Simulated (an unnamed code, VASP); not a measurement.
## One calculation of Ta2As, two programs

INCAR

```
PREC = Accurate
ENCUT = 520
EDIFF = 1E-6
ISMEAR = 0
SIGMA = 0.1
LREAL = False
LASPH = True
NELM = 100
ALGO = Normal
ISIF = 2
LWAVE = False
LCHARG = False
GGA = PE
NBANDS = 36
```

KPOINTS

```
Automatic mesh
0
Gamma
  4 4 6
```

File POSCAR:

```
Ta2As
1.0
    5.6332044675      0.0000000000      0.0000000000
    0.0000000000      5.6332044675      0.0000000000
    0.0000000000      0.0000000000      3.6283526381
Ta As
4 2
Direct
    0.3060000000      0.3060000000      0.0000000000
    0.1940000000      0.8060000000      0.5000000000
    0.6940000000      0.6940000000      0.0000000000
    0.8060000000      0.1940000000      0.5000000000
    0.0000000000      0.0000000000      0.0000000000
    0.5000000000      0.5000000000      0.5000000000
```

Input for the unnamed code:

```yaml
crystal:
  lattice:
    - [5.6332044675, 0.0, 0.0]
    - [0.0, 5.6332044675, 0.0]
    - [0.0, 0.0, 3.6283526381]
  atoms:
    - { symbol: Ta, position: [0.306, 0.306, 0.0] }
    - { symbol: Ta, position: [0.194, 0.806, 0.5] }
    - { symbol: Ta, position: [0.694, 0.694, 0.0] }
    - { symbol: Ta, position: [0.806, 0.194, 0.5] }
    - { symbol: As, position: [0.0, 0.0, 0.0] }
    - { symbol: As, position: [0.5, 0.5, 0.5] }
basis:
  ecutwfc: 420
kpoints:
  mp_grid: { grid: [4, 4, 6] }
hamiltonian:
  xc: pbe
scf:
  occupations: { method: gaussian, width: 0.1 }
  lower_state_search: "off"
output:
  forces: true
  stress: true
  eigenvalues: true
```

Alike in both runs: task single point; functional PBE; k mesh 4 × 4 × 6; occupations gaussian, width 0.1 eV; no spin polarisation.

|  | VASP | unnamed code |
| --- | --- | --- |
| version | VASP 6.6.1 | unnamed code |
| potentials or method | VASP PAW PBE potentials, release 64 (Ta_pv, As), cutoff 520 eV | scalar-relativistic, plane waves, PAW |
| valence electrons in the cell | 54 | 82 |

```csv
,VASP,unnamed code,unnamed code less VASP
gap on the k mesh at the Fermi level (eV),none,none,-
pressure (GPa),14.7,14.0,-0.73
"traceless stress, the component that is largest in VASP (GPa)",5.95,5.82,-0.137
rms of the force components (eV/Å),0.715,0.706,-0.0094
```

Atom by atom the forces differ by 0.009 eV/Å (rms over components). A gap of «none» marks a metal or a gap that the smearing closes. The functional is the same, so the differences come from potentials, cutoffs and numerics. VASP's potentials hold 54 valence electrons a cell and the unnamed code's 82, so a difference there can come from the potentials and not from the codes.

Neither program's run includes spin-orbit coupling.

Run times:

|  | unnamed code | VASP |
| --- | --- | --- |
| wall time | 14 s | not given |
| run on | 1 thread | 1 core |
| processor | AMD EPYC 7R43 (Zen 3) | Intel Xeon 6975P-C |
| launch command | `dft run input.yaml --threads 1 --pin off --max-ram 2560MiB --backend cpu --events-out ev --progress --plain --runs-dir out` | `mpirun -np 1 vasp_std > vasp.out` |

Each time is that of a single run on a shared host, so it is rough. A run may also have computed things that aren't shown. The unnamed code was a development build.
